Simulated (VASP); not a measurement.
# SiNi3 (Pm-3m) in VASP: notebook, part 2 of 2

VASP 6.6.1. Earlier steps stand in the parts before.

**3. Single point, PBEsol+D3(BJ), collinear spin, ferromagnetic start**

This run uses another cell than the first one, of 10.06 Å³/atom.

The input, INCAR:

```
PREC = Accurate
ENCUT = 690
EDIFF = 1E-6
ISMEAR = -1
SIGMA = 0.05
LREAL = False
LASPH = True
NELM = 200
ALGO = Normal
ISIF = 2
LWAVE = False
LCHARG = False
ISPIN = 2
MAGMOM = 1 1 1 0
LORBIT = 11
LMAXMIX = 4
GGA = PS
IVDW = 12
NBANDS = 41
GGA_COMPAT = False
```

The input, KPOINTS:

```
Automatic mesh
0
Gamma
  8 8 8
```

The input, POSCAR:

```
SiNi3
1.0
    3.4272584433      0.0000000000      0.0000000000
    0.0000000000      3.4272584433      0.0000000000
    0.0000000000      0.0000000000      3.4272584433
Ni Si
3 1
Direct
    0.5000000000      0.5000000000      0.0000000000
    0.5000000000      0.0000000000      0.5000000000
    0.0000000000      0.5000000000      0.5000000000
    0.0000000000      0.0000000000      0.0000000000
```

Potentials or basis: VASP PAW PBE potentials, release 64 (Ni_sv_GW, Si).

Run with:

```console
> cat potpaw_PBE.64/Ni_sv_GW/POTCAR potpaw_PBE.64/Si/POTCAR > POTCAR
> mpirun -np 1 vasp_std > vasp.out
```

OUTCAR:

```text
PREC = Accurate
   ENCUT = 690
   EDIFF = 1E-6
   ISMEAR = -1
   LREAL = False
   LASPH = True
   NELM = 200
   ISIF = 2
   ISPIN = 2
   LORBIT = 11
   GGA = PS
   IVDW = 12
 IVDW          = 12

 ion  position               nearest neighbor table
   1  0.500  0.500  0.000-   2 2.42   3 2.42   4 2.42   2 2.42   3 2.42   2 2.42   4 2.42   2 2.42
                             3 2.42   4 2.42   3 2.42   4 2.42
   2  0.500  0.000  0.500-   1 2.42   3 2.42   4 2.42   1 2.42   4 2.42   1 2.42   3 2.42   1 2.42
                             3 2.42   4 2.42   4 2.42   3 2.42
   3  0.000  0.500  0.500-   1 2.42   2 2.42   4 2.42   1 2.42   4 2.42   2 2.42   4 2.42   4 2.42
                             1 2.42   2 2.42   1 2.42   2 2.42
   4  0.000  0.000  0.000-   1 2.42   2 2.42   3 2.42   2 2.42   3 2.42   1 2.42   3 2.42   3 2.42
                             1 2.42   2 2.42   2 2.42   1 2.42

  LATTYP: Found a simple cubic cell.
 ALAT       =     3.4272584433

  Lattice vectors:

 A1 = (   3.4272584433,   0.0000000000,   0.0000000000)
 A2 = (   0.0000000000,   3.4272584433,   0.0000000000)
 A3 = (   0.0000000000,   0.0000000000,   3.4272584433)

Analysis of symmetry for initial positions (statically):
=====================================================================
 Subroutine PRICEL returns:
 Original cell was already a primitive cell.

 Routine SETGRP: Setting up the symmetry group for a
 simple cubic supercell.

 Subroutine GETGRP returns: Found 48 space group operations
 (whereof 48 operations were pure point group operations)
 out of a pool of 48 trial point group operations.

The static configuration has the point symmetry O_h .

Analysis of symmetry for dynamics (positions and initial velocities):
=====================================================================
 Subroutine PRICEL returns:
 Original cell was already a primitive cell.

 Routine SETGRP: Setting up the symmetry group for a
 simple cubic supercell.

 Subroutine GETGRP returns: Found 48 space group operations
 (whereof 48 operations were pure point group operations)
 out of a pool of 48 trial point group operations.

The dynamic configuration has the point symmetry O_h .

Analysis of structural, dynamic, and magnetic symmetry:
=====================================================================
 Subroutine PRICEL returns:
 Original cell was already a primitive cell.

 Routine SETGRP: Setting up the symmetry group for a
 simple cubic supercell.

 Subroutine GETGRP returns: Found 48 space group operations
 (whereof 48 operations were pure point group operations)
 out of a pool of 48 trial point group operations.

The overall configuration has the point symmetry O_h .

 Subroutine INISYM returns: Found 48 space group operations
 (whereof 48 operations are pure point group operations),
 and found     1 'primitive' translations

----------------------------------------------------------------------------------------

                                     Primitive cell

  volume of cell :      40.2569

  direct lattice vectors                    reciprocal lattice vectors
     3.427258443  0.000000000  0.000000000     0.291778404  0.000000000  0.000000000
     0.000000000  3.427258443  0.000000000     0.000000000  0.291778404  0.000000000
     0.000000000  0.000000000  3.427258443     0.000000000  0.000000000  0.291778404

[... 91 lines left out ...]
   IBRION =     -1    ionic relax: 0-MD 1-quasi-New 2-CG
   NFREE  =      0    steps in history (QN), initial steepest desc. (CG)
   ISIF   =      2    stress and relaxation
   ISYM   =      2    0-nonsym 1-usesym 2-fastsym
   POTIM  = 0.5000    time-step for ionic-motion
   TEBEG  =    0.0;   TEEND  =   0.0 temperature during run
   PSTRESS=    0.0 pullay stress
   NELECT =      58.0000    total number of electrons
   NUPDOWN=      -1.0000    fix difference up-down
   EMIN   =  10.00;   EMAX   =-10.00  energy-range for DOS
   EFERMI =   0.00;   METHOD = LEGACY
   ISMEAR =    -1;   SIGMA  =   0.05  broadening in eV -4-tet -1-fermi 0-gaus
   EFERMI_NEDOS =   21; number of points for ismear=-14 and -15
   IALGO  =     38    algorithm
   IMIX   =      4    mixing-type and parameters
     AMIX     =   0.40;   BMIX     =  1.00
     AMIX_MAG =   1.60;   BMIX_MAG =  1.00
  volume/ion in A,a.u.               =      10.06        67.92
  Fermi-wavevector in a.u.,A,eV,Ry     =   1.849002  3.494107 46.515696  3.418807
  Thomas-Fermi vector in A             =   2.899496
   LORBIT       =     11    0 simple, 1 ext, 2 COOP (PROOUT), +10 PAW based schemes
   GGA     = PS    functional components
   LHFCALC =     F    Hartree Fock is set to
   AEXX    =    0.0000 exact exchange contribution
   IVDW    =    12    specifies the selected vdW correction
   LEPSILON=     F    determine dielectric tensor
   LRPA    =     F    only Hartree local field effects (RPA)
 spin polarized calculation
  energy-cutoff  :      690.00
  volume of cell :       40.26
 maximum number of plane-waves:      1675
 NGX is ok and might be reduce to    30

 number of electron      58.0000070 magnetization      -0.0182318

 number of electron      58.0000071 magnetization       0.0003767

 Free energy of the ion-electron system (eV)
  ---------------------------------------------------
  ext. energy  EPLUGINS =         0.00000000
  ---------------------------------------------------
  free energy    TOTEN  =       -29.06492730 eV

  energy without entropy =      -29.04792997  energy(sigma->0) =      -29.05642864

 E-fermi :  10.3204     XC(G=0): -14.1339

 val. band max:       10.2591137025   @ k =   0.1250   0.1250   0.0000
 cond. band min:      10.3310385994   @ k =   0.5000   0.3750   0.3750
 fundamental gap:      0.0719248968
 Fermi energy:        10.3203899643

 spin component 1

 k-point     1 :       0.0000    0.0000    0.0000
  band No.  band energies     occupation
      1     -92.7181      1.00000
      2     -92.6685      1.00000
      3     -92.6685      1.00000
      4     -53.3513      1.00000
      5     -53.3513      1.00000
      6     -53.3513      1.00000
[... 1045 lines left out ...]
     40      25.7441      0.00000
     41      28.3213      0.00000

 [... further k-points ...]

 spin component 2

 k-point     1 :       0.0000    0.0000    0.0000
  band No.  band energies     occupation
      1     -92.7179      1.00000
      2     -92.6683      1.00000
      3     -92.6683      1.00000
      4     -53.3511      1.00000
      5     -53.3511      1.00000
      6     -53.3511      1.00000
[... 1045 lines left out ...]
     40      25.7440      0.00000
     41      28.3611      0.00000

 [... further k-points ...]

------------------------ aborting loop because EDIFF is reached ----------------------------------------

 Edisp (eV)   -1.88811

 E8    (eV) :    -1.2266

  FORCE on cell =-STRESS in cart. coord.  units (eV):
  Direction    XX          YY          ZZ          XY          YZ          ZX
  --------------------------------------------------------------------------------------
  -------------------------------------------------------------------------------------
  Total      -0.17331    -0.17331    -0.17331     0.00000    -0.00000     0.00000
  in kB      -6.89764    -6.89764    -6.89764     0.00000    -0.00000     0.00000
  external pressure =       -6.90 kB  Pullay stress =        0.00 kB

 VOLUME and BASIS-vectors are now :
 -----------------------------------------------------------------------------
  energy-cutoff  :      690.00
  volume of cell :       40.26
      direct lattice vectors                 reciprocal lattice vectors
     3.427258443  0.000000000  0.000000000     0.291778404  0.000000000  0.000000000
     0.000000000  3.427258443  0.000000000     0.000000000  0.291778404  0.000000000
     0.000000000  0.000000000  3.427258443     0.000000000  0.000000000  0.291778404

 POSITION                                       TOTAL-FORCE (eV/Angst)
 -----------------------------------------------------------------------------------
      1.71363      1.71363      0.00000         0.000000      0.000000      0.000000
      1.71363      0.00000      1.71363         0.000000      0.000000      0.000000
      0.00000      1.71363      1.71363         0.000000      0.000000      0.000000
      0.00000      0.00000      0.00000         0.000000      0.000000      0.000000
 -----------------------------------------------------------------------------------
    total drift:                                0.000000      0.000000     -0.000000

  FREE ENERGIE OF THE ION-ELECTRON SYSTEM (eV)
  ---------------------------------------------------
  free  energy   TOTEN  =       -30.9530346057 eV

  energy  without entropy=      -30.9360372725  energy(sigma->0) =      -30.94453594

 total charge

# of ion       s       p       d       f       tot
--------------------------------------------------
    1        2.245   6.384   7.873   0.006  16.508
    2        2.245   6.384   7.873   0.006  16.508
    3        2.245   6.384   7.873   0.006  16.508
    4        0.728   0.861   0.000   0.000   1.589
--------------------------------------------------
tot          7.463  20.014  23.618   0.019  51.114

 magnetization (x)

# of ion       s       p       d       f       tot
--------------------------------------------------
    1       -0.000  -0.000   0.000  -0.000   0.000
    2       -0.000  -0.000   0.000  -0.000   0.000
    3       -0.000  -0.000   0.000  -0.000   0.000
    4       -0.000  -0.000   0.000   0.000  -0.000
--------------------------------------------------
tot         -0.000  -0.000   0.000  -0.000   0.000
```

OSZICAR:

```text
N       E                     dE             d eps       ncg     rms          rms(c)
DAV:   1     0.123053241063E+04    0.12305E+04   -0.34579E+04  9129   0.587E+03
DAV:   2     0.103644338864E+03   -0.11269E+04   -0.10838E+04 10479   0.153E+03
DAV:   3    -0.326243301390E+02   -0.13627E+03   -0.13011E+03 11306   0.720E+02
DAV:   4    -0.405533119419E+02   -0.79290E+01   -0.77980E+01 11143   0.155E+02
DAV:   5    -0.410542653840E+02   -0.50095E+00   -0.49906E+00 10510   0.353E+01    0.319E+01
DAV:   6    -0.426288668130E+02   -0.15746E+01   -0.11151E+02  8832   0.626E+02    0.321E+01
DAV:   7    -0.288787429248E+02    0.13750E+02   -0.58645E+01  8364   0.383E+02    0.545E+00
DAV:   8    -0.290893434678E+02   -0.21060E+00   -0.35253E+00 11184   0.440E+01    0.220E+00
DAV:   9    -0.290633911581E+02    0.25952E-01   -0.16108E-01 10848   0.128E+01    0.783E-01
DAV:  10    -0.290641179473E+02   -0.72679E-03   -0.11263E-02 11240   0.406E+00    0.456E-01
DAV:  11    -0.290649031239E+02   -0.78518E-03   -0.80269E-04 10952   0.804E-01    0.207E-01
DAV:  12    -0.290649185401E+02   -0.15416E-04   -0.19148E-04 11160   0.595E-01    0.601E-02
DAV:  13    -0.290649249765E+02   -0.64364E-05   -0.15680E-05  9936   0.150E-01    0.213E-02
DAV:  14    -0.290649270695E+02   -0.20930E-05   -0.12857E-06  4720   0.698E-02    0.554E-03
DAV:  15    -0.290649273025E+02   -0.23301E-06   -0.14767E-06  5008   0.305E-02
   1 F= -.30953035E+02 E0= -.30944536E+02  d E =-.169973E-01  mag=     0.0000
```

stdout:

```text
POSCAR found type information on POSCAR NiSi
 POSCAR found :  2 types and       4 ions
 scaLAPACK will be used
 -----------------------------------------------------------------------------
|                                                                             |
|                                                                             |
|     You enforced a specific xc type in the INCAR file but a different       |
|     I HOPE YOU KNOW WHAT YOU ARE DOING!                                     |
|                                                                             |
 -----------------------------------------------------------------------------

 LDA part: xc-table for (Slater+PW92), standard interpolation
 POSCAR, INCAR and KPOINTS ok, starting setup
 FFT: planning ... GRIDC
 FFT: planning ... GRID_SOFT
 FFT: planning ... GRID
 WAVECAR not read
 entering main loop
```

Run time: 2.1 min. Hardware: 1 thread of Intel Xeon 6975P-C (Granite Rapids), shared host; peak memory 0.29 GiB.

What came out:

* Free energy: -30.9530 eV
* Pressure: -0.7 GPa
* Band gap on the k mesh: zero (filled and empty bands overlap)
* Net moment: 0.00 μB per cell
* Valence electrons inside the program's atomic spheres: Ni 16.51; Si 1.59
* Dispersion energy per atom: -0.472 eV

Caveat: the moments typed at the start vanished in this run; the PAW data sets were made with another functional, which shifts forces and pressure a little.

**4. Single point, PBEsol, collinear spin, ferromagnetic start**

This run uses another cell than the first one, of 11.11 Å³/atom.

The input, INCAR:

```
SYSTEM = SiNi3
PREC = Accurate
ENCUT = 690
EDIFF = 1E-6
ISMEAR = -1
SIGMA = 0.05
LREAL = .FALSE.
LASPH = .TRUE.
NELM = 200
ALGO = Normal
ISIF = 2
LWAVE = .FALSE.
LCHARG = .FALSE.
ISPIN = 2
MAGMOM = 2.5 2.5 2.5 0
LORBIT = 11
LMAXMIX = 4
GGA = PS
NBANDS = 41
GGA_COMPAT = .FALSE.
```

The input, KPOINTS:

```
regular mesh
0
G
  8 8 8
  0 0 0
```

The input, POSCAR:

```
SiNi3
1.0
    3.5420000000      0.0000000000      0.0000000000
    0.0000000000      3.5420000000      0.0000000000
    0.0000000000      0.0000000000      3.5420000000
Ni Si
3 1
Direct
    0.5000000000      0.5000000000      0.0000000000
    0.5000000000      0.0000000000      0.5000000000
    0.0000000000      0.5000000000      0.5000000000
    0.0000000000      0.0000000000      0.0000000000
```

Run with:

```console
> cat potpaw_PBE.64/Ni_sv_GW/POTCAR potpaw_PBE.64/Si/POTCAR > POTCAR
> mpirun -np 1 vasp_std > vasp.out
```

Wall time 2.5 min (1 thread of Intel Xeon Platinum 8488C (Sapphire Rapids), shared host); peak memory 0.3 GiB.

It converged, with:

| Property | Result |
| --- | --- |
| Free energy | -28.9624 eV |
| Pressure | -14.7 GPa |
| Band gap on the k mesh | zero (filled and empty bands overlap) |
| Net moment | 0.00 μB per cell |
| Valence electrons inside the program's atomic spheres | Ni 16.40; Si 1.53 |

Levels at points of the mesh, in eV from the Fermi level:
Spin up:
```tsv
k point	band 26	band 27	band 28	band 29	band 30	band 31	band 32	band 33
(0.00, 0.00, 0.00)	-0.59	-0.59	-0.27	0.02	0.02	0.02	4.52	6.15
(0.50, 0.00, 0.00)	-1.24	-1.10	-0.52	0.03	3.49	3.49	4.88	5.12
(0.50, 0.50, 0.00)	-1.38	-1.07	-0.98	-0.92	0.62	0.62	5.43	6.13
(0.50, 0.50, 0.50)	-1.19	-1.19	-0.46	-0.20	-0.20	-0.20	1.11	3.84
```
Spin down:
```
           k point  band 26  band 27  band 28  band 29  band 30  band 31  band 32  band 33
(0.00, 0.00, 0.00)    -0.59    -0.59    -0.27     0.03     0.03     0.03     4.52     6.15
(0.50, 0.00, 0.00)    -1.24    -1.10    -0.52     0.03     3.49     3.49     4.88     5.12
(0.50, 0.50, 0.00)    -1.38    -1.06    -0.98    -0.92     0.63     0.63     5.43     6.13
(0.50, 0.50, 0.50)    -1.19    -1.19    -0.46    -0.20    -0.20    -0.20     1.11     3.84
```

Caveat: the cell stands under tension; the moments typed at the start vanished in this run; the PAW data sets were made with another functional, which shifts forces and pressure a little.

**5. Single point, PBE, collinear spin, ferromagnetic start**

This run uses another cell than the first one, of 11.11 Å³/atom.

The input, INCAR:

```
SYSTEM = SiNi3
PREC = Accurate ; ENCUT = 690
EDIFF = 1E-6 ; ISMEAR = 0
SIGMA = 0.013000000000000001 ; LREAL = .False.
LASPH = .True. ; NELM = 200
ALGO = Normal ; ISIF = 2
LWAVE = .False. ; LCHARG = .False.
ISPIN = 2 ; MAGMOM = 1 1 1 0
LORBIT = 11 ; LMAXMIX = 4
GGA = PE ; NBANDS = 41
GGA_COMPAT = .False.
```

The input, KPOINTS:

```
regular mesh
0
Gamma
  8 8 8
  0 0 0
```

POSCAR is that of step 4.

Potentials or basis: VASP PAW PBE potentials, release 64 (Ni_sv_GW, Si).

Run with:

```console
> cat potpaw_PBE.64/Ni_sv_GW/POTCAR potpaw_PBE.64/Si/POTCAR > POTCAR
> mpirun -np 1 vasp_std > vasp.out
```

OUTCAR:

```text
SYSTEM = SiNi3
   PREC = Accurate
   ENCUT = 690
   EDIFF = 1E-6
   ISMEAR = 0
   LREAL = .False.
   LASPH = .True.
   NELM = 200
   ISIF = 2
   ISPIN = 2
   LORBIT = 11
   GGA = PE

 ion  position               nearest neighbor table
   1  0.500  0.500  0.000-   2 2.50   3 2.50   4 2.50   2 2.50   3 2.50   2 2.50   4 2.50   2 2.50
                             3 2.50   4 2.50   3 2.50   4 2.50
   2  0.500  0.000  0.500-   1 2.50   3 2.50   4 2.50   1 2.50   4 2.50   1 2.50   3 2.50   1 2.50
                             3 2.50   4 2.50   4 2.50   3 2.50
   3  0.000  0.500  0.500-   1 2.50   2 2.50   4 2.50   1 2.50   4 2.50   2 2.50   4 2.50   4 2.50
[... 2352 lines left out ...]

 POSITION                                       TOTAL-FORCE (eV/Angst)
 -----------------------------------------------------------------------------------
      1.77100      1.77100      0.00000         0.000000      0.000000      0.000000
      1.77100      0.00000      1.77100         0.000000      0.000000      0.000000
      0.00000      1.77100      1.77100         0.000000      0.000000      0.000000
      0.00000      0.00000      0.00000         0.000000      0.000000      0.000000
 -----------------------------------------------------------------------------------
    total drift:                                0.000000      0.000000     -0.000000

  FREE ENERGIE OF THE ION-ELECTRON SYSTEM (eV)
  ---------------------------------------------------
  free  energy   TOTEN  =       -26.4917788173 eV

  energy  without entropy=      -26.4915062084  energy(sigma->0) =      -26.49164251

 total charge

# of ion       s       p       d       f       tot
--------------------------------------------------
    1        2.223   6.312   7.859   0.004  16.399
    2        2.223   6.312   7.859   0.004  16.399
    3        2.223   6.312   7.859   0.004  16.399
    4        0.728   0.805   0.000   0.000   1.533
--------------------------------------------------
tot          7.398  19.743  23.576   0.013  50.730

 magnetization (x)

# of ion       s       p       d       f       tot
--------------------------------------------------
    1       -0.000  -0.000   0.001  -0.000   0.001
    2       -0.000  -0.000   0.001  -0.000   0.001
    3       -0.000  -0.000   0.001  -0.000   0.001
    4       -0.000  -0.000   0.000   0.000  -0.000
--------------------------------------------------
tot         -0.000  -0.000   0.003  -0.000   0.003
```

stdout:

```text
POSCAR found type information on POSCAR NiSi
 POSCAR found :  2 types and       4 ions
 scaLAPACK will be used
 LDA part: xc-table for (Slater+PW92), standard interpolation
 POSCAR, INCAR and KPOINTS ok, starting setup
 FFT: planning ... GRIDC
 FFT: planning ... GRID_SOFT
 FFT: planning ... GRID
 WAVECAR not read
 entering main loop
```

Run time: 3.9 min. Hardware: 1 thread of Intel Xeon Platinum 8259CL at 2.50GHz (Skylake/Cascade Lake), shared host; peak memory 0.3 GiB.

What came out:

```yaml
Free_energy: -26.4918 eV
Pressure: -6.9 GPa
Band_gap_on_the_k_mesh: zero (filled and empty bands overlap)
Net_moment: 0.00 μB per cell
Valence_electrons_inside_the_program's_atomic_spheres: Ni 16.40; Si 1.53
```

Caveat: the cell stands under tension; the moments typed at the start vanished in this run.

**6. Overview**

| level | cell | smearing | gap on the mesh (eV) | pressure (GPa) | moment (μB) |
| --- | --- | --- | --- | --- | --- |
| PBE+D4 | a = 3.470 Å, 4 atoms | fermi-dirac 0.05 eV | none | -0.8 | 0.00 |
| PBEsol+D3(BJ) | a = 3.427 Å, 4 atoms | fermi-dirac 0.05 eV | none | -0.7 | 0.00 |
| PBE | a = 3.542 Å, 4 atoms | gaussian 0.013 eV | none | -6.9 | 0.00 |

Alike in all rows: task single point; potentials or basis VASP PAW PBE potentials, release 64 (Ni_sv_GW, Si); spin collinear, ferromagnetic start; k mesh 8 × 8 × 8; cutoff (eV) 690.

Caveats: the moments typed at the start vanished in this run; the PAW data sets were made with another functional, which shifts forces and pressure a little (at least some runs); the cell stands under tension (at least some runs).

Absolute energies hang on the potentials; compare differences alone.

The gap in the log of VASP goes by the Fermi energy; the results here count the filled bands.